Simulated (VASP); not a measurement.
## AlSbO3: electric field gradients with PBE

Crystal: AlSbO3.

```xyz
20
Lattice="5.1181 0.0000 0.0000 0.0076 5.5032 0.0000 0.0081 0.0166 11.5303" Properties=species:S:1:pos:R:3 pbc="T T T"
Al    5.1182    4.9763    8.5052
Al    2.5711    2.3611    3.0296
Al    2.5611    3.1594    8.7805
Al    0.0158    0.5444    2.7554
Sb    2.5128    0.3230    6.5205
Sb    0.0506    3.2063    5.0178
Sb    5.0825    2.3159   10.7664
Sb    2.6202    5.1993    0.7718
O     3.3397    2.6128    4.5986
O     4.3483    5.2050    6.9249
O     0.7854    0.3189    1.1743
O     1.7934    2.9097   10.3501
O     2.4496    1.8717    7.6429
O     0.1388    4.7580    3.8884
O     5.0011    0.7572    9.6455
O     2.6834    3.6438    1.8856
O     3.4131    0.9175    2.3249
O     4.2790    3.5370    9.1983
O     0.8545    1.9816    3.4512
O     1.7193    4.5996    8.0712
```

- Program: VASP 6.6.1
- Task: electric field gradients
- Functional: PBE
- Potentials or basis: VASP PAW PBE potentials, release 64 (Al, Sb, O)
- Cutoff: 520 eV
- k mesh: 5 × 4 × 2, shifted
- Occupations: tetrahedron
- Spin: no spin polarisation
- Dipole correction: no
- Further INCAR settings: ALGO = Normal; EDIFF = 1e-08; NBANDS = 68

```yaml
Pressure: 0.2 GPa
Largest_force: 0.041 eV/Å
Band_gap_on_the_k_mesh: 3.98 eV (least direct gap 4.01 eV)
Largest_electric_field_gradient_by_atom: Al -18.6, -17.9, -17.8, -18.4; Sb -370.8, -372.9, -372.6, -370.0; O +72.0, +69.4, +69.6, +72.3, +91.3, +91.8, +91.7, +91.2, -71.5, -69.1, -71.4 (each value once) V/Å²
```

Forces on the atoms (eV/Å):
```
Al   0.018 -0.007  0.021
Al  -0.012 -0.009 -0.028
Al   0.008  0.012 -0.008
Al  -0.010  0.004 -0.001
Sb   0.013 -0.001  0.028
Sb  -0.001 -0.007 -0.034
Sb   0.012  0.010 -0.026
Sb  -0.016 -0.003  0.021
O    0.007 -0.005 -0.015
O    0.005  0.027  0.019
O   -0.005 -0.031  0.021
O   -0.011  0.004 -0.016
O   -0.005  0.005 -0.031
O   -0.011 -0.006  0.039
O    0.006  0.005  0.037
O    0.003 -0.010 -0.024
O   -0.011 -0.012  0.015
O    0.007 -0.003 -0.018
O   -0.004  0.009 -0.013
O    0.008  0.020  0.013
```

Stress tensor (GPa, compression positive):
```
0.11 0.00 0.00
0.00 0.13 0.00
0.00 0.00 0.37
```

Levels at points of the mesh, in eV from the valence-band top:
| k point | band 50 | band 51 | band 52 | band 53 | band 54 | band 55 |
| --- | --- | --- | --- | --- | --- | --- |
| (0.10, 0.12, 0.25) | -0.28 | -0.10 | -0.05 | 4.25 | 4.49 | 4.79 |

Electric field gradients, principal values (V/Å²):
| atom | least | middle | greatest (by size) |
| --- | --- | --- | --- |
| 1 Al | 7.168 | 11.468 | -18.636 |
| 2 Al | 6.137 | 11.775 | -17.911 |
| 3 Al | 6.236 | 11.518 | -17.754 |
| 4 Al | 7.078 | 11.354 | -18.432 |
| 5 Sb | 73.600 | 297.184 | -370.784 |
| 6 Sb | 71.647 | 301.249 | -372.895 |
| 7 Sb | 71.465 | 301.178 | -372.643 |
| 8 Sb | 73.078 | 296.935 | -370.014 |
| 9 O | -30.174 | -41.812 | 71.986 |
| 10 O | -25.002 | -44.439 | 69.440 |
| 11 O | -24.880 | -44.750 | 69.630 |
| 12 O | -29.986 | -42.324 | 72.310 |
| 13 O | -36.914 | -54.396 | 91.310 |
| 14 O | -37.702 | -54.117 | 91.819 |
| 15 O | -37.786 | -53.956 | 91.742 |
| 16 O | -36.913 | -54.317 | 91.230 |
| 17 O | 16.350 | 55.126 | -71.477 |
| 18 O | 18.171 | 50.947 | -69.118 |
| 19 O | 18.326 | 50.793 | -69.120 |
| 20 O | 16.490 | 54.917 | -71.406 |

Run time: 22 min on 1 thread of Intel Xeon 8259CL, on a shared host, peak memory 0.59 GiB.

Caveat: without QUAD_EFG the Cq values of the log hold for a quadrupole moment of 1 mb, not for the nuclei; spin-orbit coupling is left out, which moves the levels of the heavy elements; a shifted mesh leaves out Γ, where band edges can lie. A k mesh can miss the band edges.
